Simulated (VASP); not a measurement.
Write the native input for VASP 6.6.1 that does the following.

- Task: single point
- Functional: PBE
- Potentials or basis: VASP PAW PBE potentials, release 64 (Mn_pv)
- Cutoff: 520 eV
- k mesh: 19 × 19 × 19
- Occupations: fermi-dirac, width 0.0612256 eV
- Spin: no spin polarisation
- Dipole correction: no
- Further INCAR settings: ALGO = Normal; EDIFF = 1e-07; NBANDS = 12

The structure of Mn lies in POSCAR:

```
Mn
1.0
   -1.4011211675      1.4011211675      1.4011211675
    1.4011211675     -1.4011211675      1.4011211675
    1.4011211675      1.4011211675     -1.4011211675
Mn
1
Direct
    0.0000000000      0.0000000000      0.0000000000
```

These files were run (other wordings do the same):

INCAR

```
SYSTEM = Mn
PREC = Accurate ; ENCUT = 520
EDIFF = 1E-7 ; ISMEAR = -1
SIGMA = 0.06122561905347299 ; LREAL = .FALSE.
LASPH = .TRUE. ; NELM = 60
ALGO = Normal ; ISIF = 2
LWAVE = .FALSE. ; LCHARG = .TRUE.
GGA = PE ; LELF = .TRUE.
LVHAR = .TRUE. ; NBANDS = 12
```

KPOINTS

```
regular mesh
0
G
  19 19 19
  0 0 0
```

Potentials or basis: VASP PAW PBE potentials, release 64 (Mn_pv).

Command:

```sh
$ cat potpaw_PBE.64/Mn_pv/POTCAR > POTCAR
$ mpirun -np 1 vasp_std > vasp.out
```

Results of the run:

```
Pressure : -5.4 GPa
```

Caveat: the run has no spin polarisation.

Wall time 16 s on 1 thread of Intel Xeon 6975P-C (shared host), peak memory 0.14 GiB.
